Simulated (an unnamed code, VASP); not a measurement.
**ZnCu4: VASP beside the unnamed code**

```xyz
5
Lattice="2.4877 0.0000 0.0000 0.0000 2.4877 0.0000 0.0000 0.0000 23.0362" Properties=species:S:1:pos:R:3 pbc="T T T"
Cu    0.0000    0.0000    8.0483
Cu    1.2438    1.2438    9.7516
Cu    1.2438    1.2438   13.2846
Cu    0.0000    0.0000   14.9879
Zn    0.0000    0.0000   11.5181
```

Alike in both runs: task single point; functional LDA; k mesh 13 × 13 × 1; occupations fermi-dirac, width 0.1 eV; no spin polarisation.

|  | VASP | unnamed code |
| --- | --- | --- |
| version | VASP 6.6.1 | unnamed code |
| potentials or method | VASP PAW LDA potentials, release 64 (Cu, Zn), cutoff 520 eV | all-electron LAPW, scalar-relativistic |

The unnamed code gave:

| Quantity | Value |
| --- | --- |
| rms of the force components (eV/Å) | 0.122 |

**Question.** What did VASP give for the same quantities?

**Answer.** rms of the force components (eV/Å): 0.131.

LDA's correlation is that of Perdew and Zunger in VASP and of Perdew and Wang (1992) in the unnamed code. The unnamed code ran all-electron here, and VASP with PAW potentials.

Cost of the runs:

|  | VASP | unnamed code |
| --- | --- | --- |
| wall time | not given | 55 s |
| run on | 1 core | 2 threads |
| processor | virtual AMD Turin | Intel Xeon Platinum 8488C (Sapphire Rapids) |
| launch command | `mpirun -np 1 vasp_std > vasp.out` | `dft run input.yaml --threads 2 --pin off --max-ram 4096MiB --backend cpu --events-out ev --progress --plain --runs-dir out` |

Each time is that of a single run on a shared host, so it is rough. A run may also have computed things that aren't shown. The unnamed code was a development build.
